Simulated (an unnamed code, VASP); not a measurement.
Two plane-wave programs on Y

The input INCAR:

```
PREC     = Accurate       # precision mode
ENCUT    = 520            # plane-wave cutoff, eV
EDIFF    = 1E-6           # SCF threshold, eV
ISMEAR   = -1             # smearing method
SIGMA    = 0.1            # smearing width, eV
LREAL    = F              # projectors in reciprocal space
LASPH    = T              # aspherical terms in the spheres
NELM     = 100            # most SCF steps
ALGO     = Normal         # electronic algorithm
ISIF     = 2              # what is computed and relaxed
LWAVE    = F              # write WAVECAR
LCHARG   = F              # write CHGCAR
GGA      = B5             # functional
ALDAX    = 1.0          
AGGAX    = 1.0          
AGGAC    = 1.0          
ALDAC    = 0.0          
NBANDS   = 18             # bands
```

KPOINTS

```
regular mesh
0
Gamma
  8 8 8
```

POSCAR

```
Y
1.0
    0.0000000000      3.7883669031      3.7883669031
    3.7883669031      0.0000000000      3.7883669031
    3.7883669031      3.7883669031      0.0000000000
Y
2
Direct
    0.1250000000      0.1250000000      0.1250000000
    0.8750000000      0.8750000000      0.8750000000
```

Input for the unnamed code:

```yaml
crystal:
  lattice:
    - [0.0, 3.7883669031, 3.7883669031]
    - [3.7883669031, 0.0, 3.7883669031]
    - [3.7883669031, 3.7883669031, 0.0]
  atoms:
    - { symbol: "Y", position: [0.125, 0.125, 0.125] }
    - { symbol: "Y", position: [0.875, 0.875, 0.875] }
hamiltonian:
  xc: blyp
  pseudopotentials:
    kind: paw
    paw:
      "Y": "pseudopotentials/Y.paw"
basis:
  ecutwfc: 420
  fft_grid_basis: typed
kpoints:
  mp_grid: { grid: [8, 8, 8], shift: [0, 0, 0] }
magnetization:
  spin_polarized: false
scf:
  occupations: { method: fermi_dirac, width: 0.1 }
  lower_state_search: "off"
output:
  stress: true
  write_density: true
  write_potential: true
  elf: true
  volumetric_format: npy
```

Alike in both runs: task single point; functional BLYP; k mesh 8 × 8 × 8; occupations fermi-dirac, width 0.1 eV; no spin polarisation.

|  | VASP | unnamed code |
| --- | --- | --- |
| version | VASP 6.6.1 | unnamed code |
| potentials or method | VASP PAW PBE potentials, release 64 (Y_sv) | plane waves (420 eV) with PAW, scalar-relativistic |
| plane-wave cutoff (eV) | 520 | 420 |
| valence electrons in the cell | 22 | 22 |

|  | VASP | unnamed code | unnamed code less VASP |
| --- | --- | --- | --- |
| pressure (GPa) | 0.1 | 0.2 | +0.09 |

VASP's potentials were made for PBE, not for BLYP.

Time and hardware:

- unnamed code: 2.1 s of wall time on 2 threads of an Arm Neoverse V2.

Each time is that of a single run on a shared host, so it is rough. A time includes anything else that the run computed. The unnamed code was a development build.
